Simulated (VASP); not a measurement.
# HfO2 (P1) in VASP: further runs, part 2 of 2

VASP 6.6.1.

## (3) Single point, PBE

Contents of INCAR:

```
SYSTEM = HfO2
ALGO = Normal
EDIFF = 1E-6
ENCUT = 520
GGA = PE
GGA_COMPAT = .False.
ISIF = 2
ISMEAR = 0
LASPH = .True.
LCHARG = .True.
LELF = .True.
LREAL = .False.
LVHAR = .True.
LWAVE = .False.
NBANDS = 106
NELM = 120
PREC = Accurate
SIGMA = 0.05
```

Contents of KPOINTS:

```
k-points
0
Gamma
  2 2 2
  0 0 0
```

Contents of POSCAR:

```
HfO2
1.0
    0.0000000000      5.3476620000      5.3476620000
    5.3476620000      0.0000000000      5.3476620000
    5.3476620000      5.3476620000      0.0000000000
Hf O
8 16
Direct
   -0.0616498388      0.0330633275     -0.0192537412
   -0.1657683302      0.0519086659      0.4891926603
   -0.1042936147      0.5809750130     -0.0571322570
   -0.0908281039      0.5191683768      0.4783980364
    0.3935601203      0.0104231531      0.0122140292
    0.4339690878      0.0242571427      0.4483273251
    0.4516754238      0.5067699679     -0.0961897928
    0.3589253584      0.5240004884      0.4845030408
    0.0131289150      0.1823666118      0.1225913306
    0.2145535750      0.1215536808      0.7207701235
    0.1123600370      0.6141656859      0.0094603025
   -0.0491936476      0.6815989866      0.6276589657
    0.4657067892      0.1547239710      0.1435334731
    0.6257112921      0.2274493975      0.3517182836
    0.5787215048      0.6633839237      0.1152131530
    0.5363519609      0.6678354017      0.5611225990
    0.2468678836      0.4218105034      0.3955257456
    0.4097614060      0.3152958246      0.7987136248
    0.2162274841      0.8995575076      0.3647725866
    0.3779399296      0.7842601122      0.9383941992
    0.9114979593      0.2607479680      0.4672643858
    0.7815779120      0.3401468717      0.8838188539
    0.8471088861      0.8277589347      0.2821831297
    0.7814083987      0.9201641764      0.8459824125
```

Potentials or basis: VASP PAW PBE potentials, release 64 (Hf_pv, O).

Launch:

```bash
cat potpaw_PBE.64/Hf_pv/POTCAR potpaw_PBE.64/O/POTCAR > POTCAR
mpirun -np 1 vasp_std > vasp.out
```

OUTCAR:

```text
SYSTEM = HfO2
   EDIFF = 1E-6
   ENCUT = 520
   GGA = PE
   ISIF = 2
   ISMEAR = 0
   LASPH = .True.
   LREAL = .False.
   NELM = 120
   PREC = Accurate

 ion  position               nearest neighbor table
   1  0.938  0.033  0.981-  22 1.94  23 2.01  10 2.16   9 2.28  24 2.50  11 2.69  20 2.82   5 3.48
                             2 3.58   6 3.69   7 3.69   3 3.75   4 3.75   4 3.84   3 3.86
   2  0.834  0.052  0.489-  21 1.85  14 1.87  24 2.25  12 2.29   9 2.31  19 2.37  23 2.77   6 3.31
                             3 3.52   1 3.58   8 3.58   5 3.67   4 3.81   4 3.82
   3  0.896  0.581  0.943-  12 1.99  15 2.01  11 2.09  24 2.10   9 2.48  22 2.65   8 3.51   2 3.52
                             5 3.55   4 3.72   1 3.75   7 3.83   7 3.84   1 3.86
   4  0.909  0.519  0.478-  21 1.99  23 2.00  17 2.11  12 2.24  16 2.32  22 2.52   7 3.35   8 3.44
                             6 3.71   3 3.72   1 3.75   2 3.81   2 3.82   1 3.84   6 3.86
   5  0.394  0.010  0.012-  18 2.07  20 2.12  13 2.17  15 2.20  19 2.22   9 2.37  24 2.41  10 2.72
                             1 3.48   6 3.52   3 3.55   7 3.63   8 3.64   2 3.67
   6  0.434  0.024  0.448-  13 1.94  10 2.10  16 2.21  14 2.25  17 2.51  23 2.62  19 2.68   2 3.31
                             5 3.52   8 3.66   1 3.69   7 3.70   4 3.71   4 3.86
   7  0.452  0.507  0.904-  20 2.00  11 2.10  22 2.12  16 2.14  18 2.17  13 2.34   4 3.35   8 3.50
                             5 3.63   1 3.69   6 3.70   3 3.83   3 3.84
   8  0.359  0.524  0.485-  17 1.87  18 2.20  19 2.32  14 2.41  15 2.42  16 2.49  12 2.53   4 3.44
                             7 3.50   3 3.51   2 3.58   5 3.64   6 3.66
   9  0.013  0.182  0.123-   1 2.28   2 2.31   5 2.37   3 2.48
  10  0.215  0.122  0.721-   6 2.10   1 2.16   5 2.72
  11  0.112  0.614  0.009-   3 2.09   7 2.10   1 2.69
  12  0.951  0.682  0.628-   3 1.99   4 2.24   2 2.29   8 2.53
  13  0.466  0.155  0.144-   6 1.94   5 2.17   7 2.34
  14  0.626  0.227  0.352-   2 1.87   6 2.25   8 2.41
  15  0.579  0.663  0.115-   3 2.01   5 2.20   8 2.42
  16  0.536  0.668  0.561-   7 2.14   6 2.21   4 2.32   8 2.49
  17  0.247  0.422  0.396-   8 1.87   4 2.11   6 2.51
  18  0.410  0.315  0.799-   5 2.07   7 2.17   8 2.20
  19  0.216  0.900  0.365-   5 2.22   8 2.32   2 2.37   6 2.68
  20  0.378  0.784  0.938-   7 2.00   5 2.12   1 2.82
  21  0.911  0.261  0.467-   2 1.85   4 1.99
  22  0.782  0.340  0.884-   1 1.94   7 2.12   4 2.52   3 2.65
  23  0.847  0.828  0.282-   4 2.00   1 2.01   6 2.62   2 2.77
  24  0.781  0.920  0.846-   3 2.10   2 2.25   5 2.41   1 2.50

[... 195 lines left out ...]
  energy-cutoff  :      520.00
  volume of cell :      305.86
 maximum number of plane-waves:      8291
   NGX = 29   NGY = 29   NGZ = 29

 number of electron     175.9999998 magnetization

 Free energy of the ion-electron system (eV)
  ---------------------------------------------------
  ext. energy  EPLUGINS =         0.00000000
  ---------------------------------------------------
  free energy    TOTEN  =      -231.13573787 eV

  energy without entropy =     -231.13573787  energy(sigma->0) =     -231.13573787

 E-fermi :   4.5733     XC(G=0): -10.9521

 val. band max:        4.2611842661   @ k =   0.5000   0.0000   0.0000
 cond. band min:       5.4672925414   @ k =   0.0000   0.0000   0.0000
 fundamental gap:      1.2061082753
 Fermi energy:         4.5732842523

 k-point     1 :       0.0000    0.0000    0.0000
  band No.  band energies     occupation
      1     -27.8423      2.00000
      2     -27.7817      2.00000
      3     -27.7116      2.00000
      4     -27.6907      2.00000
      5     -27.6291      2.00000
      6     -27.5988      2.00000
[... 813 lines left out ...]
     99       7.5998      0.00000
    100       7.6459      0.00000
 [bands above 100 left out]

------------------------ aborting loop because EDIFF is reached ----------------------------------------

  FORCE on cell =-STRESS in cart. coord.  units (eV):
  Direction    XX          YY          ZZ          XY          YZ          ZX
  --------------------------------------------------------------------------------------
  -------------------------------------------------------------------------------------
  Total      -23.4925648      0.1977360    -20.6773032      6.1400779      1.6385038     -2.9502401
  in kB     -123.0606403      1.0357968   -108.3135106     32.1634496      8.5829422    -15.4541845
  external PRESSURE =     -76.7794514 kB  Pullay stress =       0.0000000 kB

 VOLUME and BASIS-vectors are now :
 -----------------------------------------------------------------------------
  energy-cutoff  :      520.00
  volume of cell :      305.86
      direct lattice vectors                 reciprocal lattice vectors
     0.000000000  5.347662000  5.347662000    -0.093498804  0.093498804  0.093498804
     5.347662000  0.000000000  5.347662000     0.093498804 -0.093498804  0.093498804
     5.347662000  5.347662000  0.000000000     0.093498804  0.093498804 -0.093498804

 POSITION                                       TOTAL-FORCE (eV/Angst)
 -----------------------------------------------------------------------------------
      5.42151     10.26268      5.19479        -1.636825      1.424574      1.904187
      2.89363      7.07723      4.73878        -3.892860      4.410023      1.474148
      8.14900      9.83207      7.89679         1.104951      1.438891     -1.463790
      5.33465      7.42026      7.63828         0.004600      1.324228      0.792406
      0.12106      2.16994      2.16037         0.634677      0.137595     -2.454822
      2.52722      4.71822      2.45044         0.833226     -0.206146     -0.424704
[... 16 lines left out ...]
      5.93559      6.03907      8.95663         1.531567     -0.461184     -0.103034
      9.44475      8.70274      9.09944         1.031199     -0.786529      1.083067
 -----------------------------------------------------------------------------------
    total drift:                                0.001022      0.000191      0.000026

  FREE ENERGIE OF THE ION-ELECTRON SYSTEM (eV)
  ---------------------------------------------------
  free  energy   TOTEN  =      -231.1357378687 eV

  energy  without entropy=     -231.1357378687  energy(sigma->0) =     -231.13573787
```

Run time: 10 min. Hardware: 1 thread of Oxide Virtual Turin-like, shared host; peak memory 0.5 GiB.

Results:

| Property | Result |
| --- | --- |
| Free energy | -231.1357 eV |
| Pressure | -7.7 GPa |
| Largest force | 6.064 eV/Å |
| Band gap on the k mesh | 1.21 eV (least direct gap 1.22 eV) |

Forces on the atoms (eV/Å):
```
Hf  -1.637  1.425  1.904
Hf  -3.893  4.410  1.474
Hf   1.105  1.439 -1.464
Hf   0.005  1.324  0.792
Hf   0.635  0.138 -2.455
Hf   0.833 -0.206 -0.425
Hf   1.554 -0.189 -1.216
Hf   0.061 -0.490  2.927
O   -1.771 -0.765  0.370
O   -0.732 -1.050 -1.321
O   -0.522 -1.106 -1.103
O   -1.363  0.279 -0.531
O    0.076  0.084  0.212
O    1.537 -1.225 -2.770
O    1.244  4.579 -0.172
O    0.492  0.940 -0.047
O   -0.315 -2.895 -0.871
O   -1.102 -2.771  1.027
O   -1.078  2.031 -0.272
O   -0.980 -1.702 -0.650
O    2.738  0.151  2.381
O    0.551 -3.152  1.229
O    1.532 -0.461 -0.103
O    1.031 -0.787  1.083
```

Levels at points of the mesh, in eV from the valence-band top:
```
           k point  band 84  band 85  band 86  band 87  band 88  band 89  band 90  band 91  band 92  band 93
(0.00, 0.00, 0.00)    -2.06    -1.95    -1.50    -1.35    -0.02     1.21     2.03     2.08     2.19     2.39
(0.50, 0.00, 0.00)    -2.10    -2.01    -1.45    -1.37     0.00     1.44     2.13     2.34     2.45     2.54
(0.00, 0.50, 0.00)    -2.11    -1.96    -1.70    -1.40    -0.10     1.45     2.14     2.21     2.41     2.52
(0.00, 0.00, 0.50)    -2.03    -1.99    -1.75    -1.43    -0.14     1.46     2.17     2.33     2.46     2.65
(0.50, 0.50, 0.50)    -2.08    -1.97    -1.49    -1.38    -0.11     1.39     2.14     2.19     2.35     2.51
(0.50, 0.50, 0.00)    -2.04    -1.95    -1.54    -1.34    -0.08     1.36     2.22     2.32     2.54     2.77
(0.00, 0.50, 0.50)    -2.04    -1.98    -1.60    -1.33    -0.06     1.45     2.03     2.16     2.26     2.42
(0.50, 0.00, 0.50)    -1.98    -1.96    -1.72    -1.43    -0.11     1.43     2.15     2.28     2.56     2.69
```

Caveat: the k points lie up to 0.51 Å⁻¹ apart; spin-orbit coupling is left out, which moves the levels of the heavy elements; forces of over 1 eV/Å act on the atoms, so gaps and moduli don't describe the material at rest.
